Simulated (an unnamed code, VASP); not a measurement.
# Hf: VASP beside the unnamed code

INCAR

```
  ALGO = Normal
  DIPOL = 0.5 0.5 0.500
  EDIFF = 1E-6
  ENCUT = 400
  GGA = PS
  GGA_COMPAT = False
  IDIPOL = 3
  ISIF = 2
  ISMEAR = 1
  LASPH = True
  LCHARG = True
  LDIPOL = True
  LELF = True
  LREAL = False
  LVACPOTAV = True
  LVHAR = True
  LWAVE = False
  NBANDS = 50
  NELM = 120
  NELMDL = -8
  PREC = Accurate
  SIGMA = 0.1
```

KPOINTS

```
k-points
0
Gamma
  12 12 1
```

The input POSCAR:

```
Hf
1.0
    3.1590465010      0.0000000000      0.0000000000
    1.5795232500      2.7358145220      0.0000000000
    0.0000000000      0.0000000000     33.4977785550
Hf
8
Direct
    0.6666666667      0.6666666667      0.2388218069
    0.0000000000      0.0000000000      0.3134441478
    0.6666666667      0.6666666667      0.3880664887
    0.0000000000      0.0000000000      0.4626888296
    0.6666666667      0.6666666667      0.5373111704
    0.0000000000      0.0000000000      0.6119335113
    0.6666666667      0.6666666667      0.6865558522
    0.0000000000      0.0000000000      0.7611781931
```

Input for the unnamed code:

```yaml
crystal:
  lattice:
    - [3.159046501, 0.0, 0.0]
    - [1.57952325, 2.735814522, 0.0]
    - [0.0, 0.0, 33.497778555]
  atoms:
    - { symbol: Hf, position: [0.6666666667, 0.6666666667, 0.2388218069] }
    - { symbol: Hf, position: [0.0, 0.0, 0.3134441478] }
    - { symbol: Hf, position: [0.6666666667, 0.6666666667, 0.3880664887] }
    - { symbol: Hf, position: [0.0, 0.0, 0.4626888296] }
    - { symbol: Hf, position: [0.6666666667, 0.6666666667, 0.5373111704] }
    - { symbol: Hf, position: [0.0, 0.0, 0.6119335113] }
    - { symbol: Hf, position: [0.6666666667, 0.6666666667, 0.6865558522] }
    - { symbol: Hf, position: [0.0, 0.0, 0.7611781931] }
kpoints:
  mp_grid: { grid: [12, 12, 1] }
scf:
  occupations: { method: cold, width: 0.1 }
hamiltonian:
  xc: pbesol
  pseudopotentials: { kind: paw, paw: { folder: soft_1 } }
output:
  forces: true
  stress: false
  populations: false
efield:
  axis: 3
  dipole_correction: true
```

Alike in both runs: task single point; functional PBEsol; k mesh 12 × 12 × 1; no spin polarisation.

|  | VASP | unnamed code |
| --- | --- | --- |
| version | VASP 6.6.1 | unnamed code |
| potentials or method | VASP PAW PBE potentials, release 64 (Hf_pv) | plane-wave PAW, scalar-relativistic |
| plane-wave cutoff (eV) | 400 | 420 |
| occupations | methfessel-paxton of order 1, width 0.1 eV | cold, width 0.1 eV |
| valence electrons in the cell | 80 | 208 |

|  | VASP | unnamed code | unnamed code less VASP |
| --- | --- | --- | --- |
| rms of the force components (eV/Å) | 0.309 | 0.300 | -0.0100 |
| work function, face that differs most (eV) | 4.51 | 4.51 | +0.003 |

VASP's potentials were made for PBE, not for PBEsol, and the unnamed code warns of the same on its side. Atom by atom the forces differ by 0.012 eV/Å (rms over components). VASP's potentials hold 80 valence electrons a cell and the unnamed code's 208, so a difference there can come from the potentials and not from the codes.

Spin-orbit coupling is off throughout.

Time and hardware:

|  | VASP | unnamed code |
| --- | --- | --- |
| wall time | not given | 17 s |
| run on | 1 core | 4 threads |
| processor | virtual AMD Turin | Intel Xeon 6975P-C (Granite Rapids) |
| launch command | `mpirun -np 1 vasp_std > vasp.out` | `dft run input.yaml --threads 4 --pin off --max-ram 14336MiB --backend cpu --events-out ev --progress --plain --runs-dir out` |

Each run was timed once on a host shared with other jobs, which can slow it. A time includes anything else that the run computed. The unnamed code was a development build.
